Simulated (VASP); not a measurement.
# SiC (P6_3mc) in VASP: relaxation of cell and atoms with PBE

Aim: the relaxation of cell and atoms of SiC with PBE.

All numbers are computed with VASP 6.6.1; they aren't measurements. Logs are shortened: lines on timing, memory, paths and dates and some standing lists are left out, and cuts for length are marked.

## (1) The cell of the first run

It takes space group P6_3mc (No. 186, hexagonal). Conventional cell: a = 3.077 Å, b = 3.077 Å, c = 15.098 Å, α = 90.00°, β = 90.00°, γ = 120.00°. Within 2.5 Å of Si (site symmetry 3m) lie 4 C at 1.88 to 1.89 Å. Si (site symmetry 3m) has 4 C at 1.88 to 1.89 Å within 2.5 Å. Si (site symmetry 3m) has 4 C at 1.89 Å within 2.5 Å. C (site symmetry 3m) has 4 Si at 1.88 to 1.89 Å within 2.5 Å. Within 2.5 Å of C (site symmetry 3m) lie 4 Si at 1.88 to 1.89 Å. C (site symmetry 3m) has 4 Si at 1.89 Å within 2.5 Å.

## (2) Relaxation of cell and atoms, PBE

INCAR

```
ALGO = Normal
EDIFF = 1E-6
EDIFFG = -0.005
ENCUT = 600
GGA = PE
IBRION = 2
ISIF = 3
ISMEAR = 0
LASPH = True
LCHARG = False
LREAL = False
LWAVE = False
NELM = 80
NSW = 100
PREC = Accurate
SIGMA = 0.02
```

KPOINTS

```
k-points
0
Gamma
  12 12 2
```

POSCAR

```
SiC
1.0
    3.0766210100      0.0000000000      0.0000000000
   -1.5383105100      2.6644319500      0.0000000000
    0.0000000000      0.0000000000     15.0980843200
Si C
6 6
Direct
    0.3333333300      0.6666666700      0.8329861500
    0.6666666700      0.3333333300      0.3329861500
    0.6666666700      0.3333333300      0.6665006000
    0.3333333300      0.6666666700      0.1665006000
    0.0000000000      0.0000000000      0.4997294200
    0.0000000000      0.0000000000      0.9997294200
    0.0000000000      0.0000000000      0.8743664100
    0.0000000000      0.0000000000      0.3743664100
    0.3333333300      0.6666666700      0.7079967800
    0.6666666700      0.3333333300      0.2079967800
    0.6666666700      0.3333333300      0.5415216400
    0.3333333300      0.6666666700      0.0415216400
```

Potentials or basis: VASP PAW PBE potentials, release 64 (Si, C).

Started as:

```sh
$ cat potpaw_PBE.64/Si/POTCAR potpaw_PBE.64/C/POTCAR > POTCAR
$ mpirun -np 1 vasp_std > vasp.out
```

OUTCAR:

```text
EDIFF = 1E-6
   EDIFFG = -0.005
   ENCUT = 600
   GGA = PE
   IBRION = 2
   ISIF = 3
   ISMEAR = 0
   LASPH = True
   LREAL = False
   NELM = 80
   NSW = 100
   PREC = Accurate

 ion  position               nearest neighbor table
   1  0.333  0.667  0.833-   7 1.88   7 1.88   7 1.88   9 1.89   3 3.08   3 3.08   3 3.08   6 3.08
                             6 3.08   6 3.08
   2  0.667  0.333  0.333-   8 1.88   8 1.88   8 1.88  10 1.89   4 3.08   4 3.08   4 3.08   5 3.08
                             5 3.08   5 3.08
   3  0.667  0.333  0.667-   9 1.88   9 1.88   9 1.88  11 1.89   1 3.08   1 3.08   1 3.08   5 3.08
                             5 3.08   5 3.08
   4  0.333  0.667  0.167-  10 1.88  10 1.88  10 1.88  12 1.89   2 3.08   2 3.08   2 3.08   6 3.08
                             6 3.08   6 3.08
   5  0.000  0.000  0.500-  11 1.89  11 1.89  11 1.89   8 1.89   2 3.08   2 3.08   2 3.08   3 3.08
                             3 3.08   3 3.08
   6  0.000  0.000  1.000-  12 1.89  12 1.89  12 1.89   7 1.89   1 3.08   1 3.08   1 3.08   4 3.08
                             4 3.08   4 3.08
   7  0.000  0.000  0.874-   1 1.88   1 1.88   1 1.88   6 1.89
   8  0.000  0.000  0.374-   2 1.88   2 1.88   2 1.88   5 1.89
   9  0.333  0.667  0.708-   3 1.88   3 1.88   3 1.88   1 1.89
  10  0.667  0.333  0.208-   4 1.88   4 1.88   4 1.88   2 1.89
  11  0.667  0.333  0.542-   5 1.89   5 1.89   5 1.89   3 1.89
  12  0.333  0.667  0.042-   6 1.89   6 1.89   6 1.89   4 1.89

  LATTYP: Found a hexagonal cell.
 ALAT       =     3.0766210100
 C/A-ratio  =     4.9073591680

  Lattice vectors:

 A1 = (   3.0766210100,   0.0000000000,   0.0000000000)
 A2 = (  -1.5383105100,   2.6644319500,   0.0000000000)
 A3 = (   0.0000000000,   0.0000000000,  15.0980843200)

Analysis of symmetry for initial positions (statically):
=====================================================================
 Subroutine PRICEL returns:
 Original cell was already a primitive cell.

 Routine SETGRP: Setting up the symmetry group for a
 hexagonal supercell.

 Subroutine GETGRP returns: Found 12 space group operations
 (whereof  6 operations were pure point group operations)
 out of a pool of 24 trial point group operations.

The static configuration has the point symmetry C_3v.
 The point group associated with its full space group is C_6v.

Analysis of symmetry for dynamics (positions and initial velocities):
=====================================================================
 Subroutine PRICEL returns:
 Original cell was already a primitive cell.

 Routine SETGRP: Setting up the symmetry group for a
 hexagonal supercell.

 Subroutine GETGRP returns: Found 12 space group operations
 (whereof  6 operations were pure point group operations)
 out of a pool of 24 trial point group operations.

The dynamic configuration has the point symmetry C_3v.
 The point group associated with its full space group is C_6v.

 Subroutine INISYM returns: Found 12 space group operations
 (whereof  6 operations are pure point group operations),
 and found     1 'primitive' translations

----------------------------------------------------------------------------------------

                                     Primitive cell

  volume of cell :     123.7658

  direct lattice vectors                    reciprocal lattice vectors
     3.076621010  0.000000000  0.000000000     0.325031909  0.187657261  0.000000000
    -1.538310510  2.664431950  0.000000000     0.000000000  0.375314521  0.000000000
     0.000000000  0.000000000 15.098084320     0.000000000  0.000000000  0.066233568

  length of vectors
     3.076621010  3.076621010 15.098084320     0.375314521  0.375314521  0.066233568

  position of ions in fractional coordinates (direct lattice)
     0.333333330  0.666666670  0.832986150
     0.666666670  0.333333330  0.332986150
     0.666666670  0.333333330  0.666500600
     0.333333330  0.666666670  0.166500600
     0.000000000  0.000000000  0.499729420
     0.000000000  0.000000000  0.999729420
     0.000000000  0.000000000  0.874366410
     0.000000000  0.000000000  0.374366410
     0.333333330  0.666666670  0.707996780
     0.666666670  0.333333330  0.207996780
     0.666666670  0.333333330  0.541521640
     0.333333330  0.666666670  0.041521640

  ion indices of the primitive-cell ions
   primitive index   ion index
                 1           1
                 2           2
                 3           3
                 4           4
                 5           5
                 6           6
                 7           7
                 8           8
                 9           9
                10          10
                11          11
                12          12

----------------------------------------------------------------------------------------

 KPOINTS: k-points

Automatic generation of k-mesh.
 Grid dimensions read from file:
 generate k-points for:   12   12    2

 Generating k-lattice:

  Cartesian coordinates                     Fractional coordinates (reciprocal lattice)
     0.027085992  0.015638105  0.000000000     0.083333333  0.000000000  0.000000000
     0.000000000  0.031276210  0.000000000     0.000000000  0.083333333  0.000000000
     0.000000000  0.000000000  0.033116784     0.000000000  0.000000000  0.500000000

  Length of vectors
     0.031276210  0.031276210  0.033116784

  Shift w.r.t. Gamma in fractional coordinates (k-lattice)
     0.000000000  0.000000000  0.000000000

 Subroutine IBZKPT returns following result:
 ===========================================

 Found     38 irreducible k-points:

 Following reciprocal coordinates:
            Coordinates               Weight
  0.000000  0.000000  0.000000      1.000000
  0.083333 -0.000000  0.000000      6.000000
  0.166667  0.000000  0.000000      6.000000
  0.250000  0.000000  0.000000      6.000000
  0.333333  0.000000  0.000000      6.000000
  0.416667 -0.000000  0.000000      6.000000
[... 16 lines left out ...]
  0.250000  0.000000  0.500000      6.000000
  0.333333  0.000000  0.500000      6.000000
 [... further k-points ...]
   k-points           NKPTS =     38   k-points in BZ     NKDIM =     38   number of bands    NBANDS=     31
   number of dos      NEDOS =    301   number of ions     NIONS =     12
   total plane-waves  NPLWV =  98784
   dimension x,y,z NGX =    28 NGY =   28 NGZ =  126
   dimension x,y,z NGXF=    56 NGYF=   56 NGZF=  252
   ions per type =               6   6
   NGX,Y,Z   is equivalent  to a cutoff of  15.13, 15.13, 13.87 a.u.
   NGXF,Y,Z  is equivalent  to a cutoff of  30.26, 30.26, 27.75 a.u.
 SYSTEM =  unknown system
   PREC   = accura    normal or accurate (medium, high low for compatibility)
   ISTART =      0    job   : 0-new  1-cont  2-samecut
   ICHARG =      2    charge: 1-file 2-atom 10-const
   ISPIN  =      1    spin polarized calculation?
   LNONCOLLINEAR =      F non collinear calculations
   LSORBIT =      F    spin-orbit coupling
   LASPH  =      T    aspherical Exc in radial PAW
   ENCUT  =  600.0 eV  44.10 Ry    6.64 a.u.   6.14  6.14 30.15*2*pi/ulx,y,z
   NELM   =     80;   NELMIN=  2; NELMDL= -5     # of ELM steps
   EDIFF  = 0.1E-05   stopping-criterion for ELM
   LREAL  =      F    real-space projection
   EDIFFG = -.5E-02   stopping-criterion for IOM
   NSW    =    100    number of steps for IOM
   IBRION =      2    ionic relax: 0-MD 1-quasi-New 2-CG
   NFREE  =      1    steps in history (QN), initial steepest desc. (CG)
   ISIF   =      3    stress and relaxation
   ISYM   =      2    0-nonsym 1-usesym 2-fastsym
   POTIM  = 0.5000    time-step for ionic-motion
   TEBEG  =    0.0;   TEEND  =   0.0 temperature during run
   PSTRESS=    0.0 pullay stress
   NELECT =      48.0000    total number of electrons
   NUPDOWN=      -1.0000    fix difference up-down
   EMIN   =  10.00;   EMAX   =-10.00  energy-range for DOS
   EFERMI =   0.00;   METHOD = LEGACY
   ISMEAR =     0;   SIGMA  =   0.02  broadening in eV -4-tet -1-fermi 0-gaus
   EFERMI_NEDOS =   21; number of points for ismear=-14 and -15
   IALGO  =     38    algorithm
   IMIX   =      4    mixing-type and parameters
     AMIX     =   0.40;   BMIX     =  1.00
     AMIX_MAG =   1.60;   BMIX_MAG =  1.00
  volume/ion in A,a.u.               =      10.31        69.60
  Fermi-wavevector in a.u.,A,eV,Ry     =   1.193865  2.256077 19.392557  1.425313
  Thomas-Fermi vector in A             =   2.329869
   LORBIT       =      0    0 simple, 1 ext, 2 COOP (PROOUT), +10 PAW based schemes
   GGA     = PE    functional components
   LHFCALC =     F    Hartree Fock is set to
   AEXX    =    0.0000 exact exchange contribution
   IVDW    =     0    specifies the selected vdW correction
   LEPSILON=     F    determine dielectric tensor
   LRPA    =     F    only Hartree local field effects (RPA)
 conjugate gradient relaxation of ions
 non-spin polarized calculation
 Gauss-broadening in eV      SIGMA  =   0.02
  energy-cutoff  :      600.00
  volume of cell :      123.77
 maximum number of plane-waves:      4176
 NGX is ok and might be reduce to    28
   NGX = 13   NGY = 13   NGZ = 61

--------------------------------------- Ionic step        1  -------------------------------------------

 number of electron      48.0000001 magnetization

 Free energy of the ion-electron system (eV)
  ---------------------------------------------------
  ext. energy  EPLUGINS =         0.00000000
  ---------------------------------------------------
  free energy    TOTEN  =       -90.35569739 eV

  energy without entropy =      -90.35569739  energy(sigma->0) =      -90.35569739

------------------------ aborting loop because EDIFF is reached ----------------------------------------

  FORCE on cell =-STRESS in cart. coord.  units (eV):
  Direction    XX          YY          ZZ          XY          YZ          ZX
  --------------------------------------------------------------------------------------
  -------------------------------------------------------------------------------------
  Total        2.8964564      2.8964564      2.8234033     -0.0000000      0.0000000     -0.0000000
  in kB       37.4953230     37.4953229     36.5496332     -0.0000001      0.0000000     -0.0000000
  external PRESSURE =      37.1800930 kB  Pullay stress =       0.0000000 kB
[... 169 lines left out ...]
  energy  without entropy=      -90.3797933348  energy(sigma->0) =      -90.37979333

--------------------------------------- Ionic step        5  -------------------------------------------

 number of electron      48.0000001 magnetization

 Free energy of the ion-electron system (eV)
  ---------------------------------------------------
  ext. energy  EPLUGINS =         0.00000000
  ---------------------------------------------------
  free energy    TOTEN  =       -90.37979438 eV

  energy without entropy =      -90.37979438  energy(sigma->0) =      -90.37979438

 E-fermi :   8.1396     XC(G=0): -11.2955

 val. band max:        8.0006581946   @ k =   0.0000   0.0000   0.0000
 cond. band min:      10.0300887911   @ k =   0.5000   0.0000   0.0000
 fundamental gap:      2.0294305965
 Fermi energy:         8.1396478316

 k-point     1 :       0.0000    0.0000    0.0000
  band No.  band energies     occupation
      1      -7.3490      2.00000
      2      -6.8334      2.00000
      3      -6.7978      2.00000
      4      -5.3221      2.00000
      5      -5.2931      2.00000
      6      -3.8336      2.00000
[... 805 lines left out ...]
     30      13.2591      0.00000
     31      14.0036      0.00000

 [... further k-points ...]
[... 5 lines left out ...]
  --------------------------------------------------------------------------------------
  -------------------------------------------------------------------------------------
  Total        0.0584481      0.0584481      0.0411521     -0.0000000      0.0000000     -0.0000000
  in kB        0.7441571      0.7441571      0.5239458     -0.0000000      0.0000000     -0.0000000
  external PRESSURE =       0.6707534 kB  Pullay stress =       0.0000000 kB
[... 27 lines left out ...]
  FREE ENERGIE OF THE ION-ELECTRON SYSTEM (eV)
  ---------------------------------------------------
  free  energy   TOTEN  =       -90.3797943783 eV

  energy  without entropy=      -90.3797943783  energy(sigma->0) =      -90.37979438

 reached required accuracy - stopping structural energy minimisation
```

Wall time 4.1 min (1 thread of Intel Xeon 6975P-C (Granite Rapids), shared host); peak memory 0.38 GiB.

What came out:

```
Free energy                            : -90.3798 eV
Relaxed volume                         : 10.49 Å³/atom
Relaxed cell                           : a = 3.094 Å, b = 3.094 Å, c = 15.181 Å, α = 90.00°, β = 90.00°, γ = 120.00°
Space group after relaxing (to 0.05 Å) : P6_3mc (No. 186)
Energy gained by relaxing              : 2.0 meV/atom
Ionic steps                            : 5
Pressure after relaxing                : 0.1 GPa
Largest force after relaxing           : 0.004 eV/Å
Band gap on the k mesh                 : 2.03 eV, indirect (least direct gap 3.13 eV)
```

Forces in eV/Å, atoms in the order of the input:
```
Si   0.000  0.000 -0.001
Si   0.000  0.000 -0.001
Si   0.000  0.000  0.000
Si   0.000  0.000  0.000
Si   0.000  0.000 -0.004
Si   0.000  0.000 -0.004
C    0.000  0.000  0.003
C    0.000  0.000  0.003
C    0.000  0.000  0.000
C    0.000  0.000  0.000
C    0.000  0.000  0.002
C    0.000  0.000  0.002
```

Step by step:
| step | energy change (eV) | largest force (eV/Å) | pressure (GPa) | volume (Å³) |
| --- | --- | --- | --- | --- |
| 1 | 0.0000 | 0.0075 | 3.72 | 123.77 |
| 2 | 0.0013 | 0.0174 | -3.59 | 128.10 |
| 3 | -0.0241 | 0.0053 | 0.00 | 125.88 |
| 4 | -0.0241 | 0.0050 | 0.07 | 125.84 |
| 5 | -0.0241 | 0.0045 | 0.07 | 125.84 |

Final structure:
```
Si C
1.0
     3.09377    0.00000    0.00000
    -1.54689    2.67928    0.00000
     0.00000    0.00000   15.18131
Si C
6 6
Direct
  0.33333 0.66667 0.83299
  0.66667 0.33333 0.33299
  0.66667 0.33333 0.66650
  0.33333 0.66667 0.16650
  0.00000 0.00000 0.49973
  0.00000 0.00000 0.99973
  0.00000 0.00000 0.87437
  0.00000 0.00000 0.37437
  0.33333 0.66667 0.70800
  0.66667 0.33333 0.20800
  0.66667 0.33333 0.54151
  0.33333 0.66667 0.04151
```

Levels at points of the mesh, in eV from the valence-band top:
```csv
k point,band 21,band 22,band 23,band 24,band 25,band 26,band 27,band 28
"(0.00, 0.00, 0.00)",-0.30,-0.04,0.00,0.00,5.06,5.23,5.64,6.15
"(0.50, 0.00, 0.00)",-1.80,-1.77,-1.65,-1.10,2.03,2.21,3.19,3.87
"(0.00, 0.00, 0.50)",-0.10,-0.10,-0.10,-0.10,5.13,5.13,5.87,5.87
"(0.50, 0.00, 0.50)",-1.70,-1.70,-1.30,-1.30,2.07,2.07,3.41,3.41
```
